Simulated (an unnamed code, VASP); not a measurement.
# ZrS2: VASP beside the unnamed code

```
S Zr
1.0
     6.26148    0.00000    0.00000
    -3.13074    5.42260    0.00000
     0.00000    0.00000   24.24000
S Zr
6 3
Direct
  0.66667 0.66667 0.56901
  0.33463 0.99755 0.56900
  0.00374 0.33460 0.56900
  0.33536 0.33158 0.68889
  0.99997 0.66592 0.68888
  0.66970 0.00132 0.68889
  0.33500 0.66627 0.62996
  0.00167 0.99961 0.62862
  0.66833 0.33294 0.62818
```

Alike in both runs: task single point; functional PBEsol; dispersion D4; k mesh 6 × 6 × 1; occupations gaussian, width 0.04 eV; no spin polarisation.

```csv
,VASP,unnamed code
version,VASP 6.6.1,unnamed code
potentials or method,"VASP PAW PBE potentials, release 64 (S, Zr_sv), cutoff 400 eV","scalar-relativistic, plane waves, PAW"
valence electrons in the cell,72,72
```

```tsv
	VASP	unnamed code	unnamed code less VASP
gap on the k mesh at the Fermi level (eV)	0.99	0.99	+0.002
least direct gap on the mesh (eV)	1.55	1.55	-0.003
rms of the force components (eV/Å)	0.016	0.011	-0.0057
```

VASP's potentials were made for PBE, not for PBEsol, and the unnamed code warns of the same on its side. The unnamed code's warnings: near symmetry operation missed by atoms.

Cost of the runs:

|  | VASP | unnamed code |
| --- | --- | --- |
| wall time | not given | 44 s |
| run on | 1 core | 4 threads |
| processor | AMD EPYC 7R43 (Zen 3) | AMD EPYC 7R43 (Zen 3) |
| launch command | `mpirun -np 1 vasp_std > vasp.out` | `dft run input.yaml --threads 4 --pin off --max-ram 11264MiB --backend cpu --events-out ev --progress --plain --runs-dir out` |

Each time is that of a single run on a host shared with other jobs, which can slow it. A run may also have computed things that aren't shown. The unnamed code was a development build. These times show the scale of the cost.
